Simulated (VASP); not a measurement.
Here is a VASP 6.6.1 calculation.

File INCAR:

```
PREC = Accurate
ENCUT = 520
EDIFF = 1E-7
ISMEAR = 0
SIGMA = 0.01
LREAL = Auto
LASPH = T
NELM = 150
ALGO = Normal
ISIF = 2
LWAVE = F
LCHARG = F
ISPIN = 2
MAGMOM = 0.25 0 0.25 0.25 0 0 0 0 0 0 0 0.25 0 0 0 0 0 0 0 0 0 0 0 0 0 0 0 0 0 0 0
LORBIT = 11
GGA = PE
IBRION = 2
NSW = 65
EDIFFG = -0.025
NELECT = 121.0
KPAR = 2
```

File KPOINTS:

```
Automatic mesh
0
Gamma
  2 2 2
  0.5 0.5 0.5
```

Contents of POSCAR:

```
Si16C15
1.0
   -4.3797259407     -4.3797259407      4.3797259407
    4.3797259407     -4.3797259407     -4.3797259407
    4.3797259407      4.3797259407      4.3797259407
Si C
16 15
Direct
    0.2500000000      0.7660471784      0.2500000000
    0.0013942591      0.7506633230      0.5006633230
    0.5160471784      0.5000000000      0.2500000000
    0.2500000000      0.5000000000      0.5160471784
   -0.0006633230      0.5000000000      0.7507309361
    0.7492690639      0.7486057409      0.7492690639
    0.5006633230      0.7506633230      0.0013942591
   -0.0006633230      0.0007309361      0.2500000000
    0.7507309361      0.2493366770      0.2500000000
    0.5006633230      0.2513942591      0.5006633230
    0.2500000000      0.2493366770      0.7507309361
   -0.0160471784      0.2339528216     -0.0160471784
    0.7507309361      0.5000000000     -0.0006633230
    0.7492690639     -0.0007309361      0.4986057409
    0.4986057409     -0.0007309361      0.7492690639
    0.2500000000      0.0007309361     -0.0006633230
   -0.0006933166      0.5000000000      0.4980694848
    0.4980694848      0.2493066834      0.2500000000
    0.2500000000      0.2493066834      0.4980694848
    0.0019305152      0.2519305152      0.7512371985
    0.7500000000      0.5000000000      0.7500000000
    0.4980694848      0.5000000000     -0.0006933166
    0.9993066834      0.7480694848      0.2500000000
    0.7500000000      0.0000000000      0.2500000000
    0.5006933166     -0.0012371985      0.5006933166
    0.2500000000      0.0000000000      0.7500000000
    0.0019305152      0.0012371985      0.0019305152
    0.7512371985      0.2519305152      0.0019305152
    0.7487628015      0.7506933166      0.5006933166
    0.5006933166      0.7506933166      0.7487628015
    0.2500000000      0.7480694848     -0.0006933166
```

Potentials or basis: VASP PAW PBE potentials, release 64 (Si, C).

The run is started by

```console
$ cat potpaw_PBE.64/Si/POTCAR potpaw_PBE.64/C/POTCAR > POTCAR
$ mpirun -np 4 vasp_std > vasp.out
```

Predict the energy gained by relaxing.

7.9 meV/atom.

What does it give for the net moment?

0.50 μB per cell.

Forces in eV/Å, atoms in the order of the input:
```
Si   0.007 -0.007 -0.007
Si  -0.016  0.008 -0.008
Si  -0.007 -0.007  0.007
Si   0.007  0.007  0.007
Si  -0.008 -0.008  0.016
Si   0.008 -0.008 -0.016
Si  -0.008  0.016 -0.008
Si  -0.008 -0.016  0.008
Si   0.008 -0.016 -0.008
Si  -0.008  0.008 -0.016
Si   0.016 -0.008 -0.008
Si  -0.007  0.007 -0.007
Si   0.008  0.008  0.016
Si   0.008  0.016  0.008
Si  -0.016 -0.008  0.008
Si   0.016  0.008  0.008
C   -0.002 -0.002  0.018
C    0.002 -0.018 -0.002
C    0.018 -0.002 -0.002
C    0.002  0.018  0.002
C    0.000  0.000  0.000
C    0.002  0.002  0.018
C   -0.002 -0.018  0.002
C    0.000  0.000  0.000
C   -0.002  0.002 -0.018
C    0.000  0.000  0.000
C    0.002 -0.002 -0.018
C   -0.018 -0.002  0.002
C   -0.018  0.002 -0.002
C   -0.002  0.018 -0.002
C    0.018  0.002  0.002
```

Caveat: the k points lie up to 0.51 Å⁻¹ apart; the cell carries a net charge on a neutralising background, which shifts energy and pressure; the cell differs from its parent crystal (atoms taken out).

Time and hardware: the PBE relaxation behind this (31 atoms in its input) took 3.2 min of wall time on 4 MPI ranks of Intel Xeon 6975P-C (Granite Rapids). The host was shared with other jobs.
